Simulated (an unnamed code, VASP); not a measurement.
**One calculation of Nb, two programs**

```
Nb
1.0
     5.28942    0.00000    0.00000
     0.00000    5.28942    0.00000
     0.00000    0.00000    5.28942
Nb
8
Direct
  0.50000 0.50000 0.50000
  0.00000 0.00000 0.00000
  0.25000 0.00000 0.50000
  0.50000 0.25000 0.00000
  0.50000 0.75000 0.00000
  0.75000 0.00000 0.50000
  0.00000 0.50000 0.75000
  0.00000 0.50000 0.25000
```

Alike in both runs: functional r2SCAN; k mesh 8 × 8 × 8; occupations gaussian, width 0.1 eV; no spin polarisation.

The unnamed code relaxed the structure, and its values are those at the end. VASP's run is a single point on that final structure, the one shown.

|  | VASP | unnamed code |
| --- | --- | --- |
| version | VASP 6.6.1 | unnamed code |
| potentials or method | VASP PAW PBE potentials, release 64 (Nb_sv) | scalar-relativistic, plane waves, PAW |
| plane-wave cutoff (eV) | 520 | 500 |
| valence electrons in the cell | 104 | 104 |

VASP gave:

- gap on the k mesh at the Fermi level (eV): none
- pressure (GPa): -0.2

Problem. Estimate the unnamed code's values.

Solution. gap on the k mesh at the Fermi level (eV): none; pressure (GPa): 0.0.

VASP's potentials were made for PBE, not for r2SCAN. A gap of «none» marks a metal or a gap that the smearing closes.
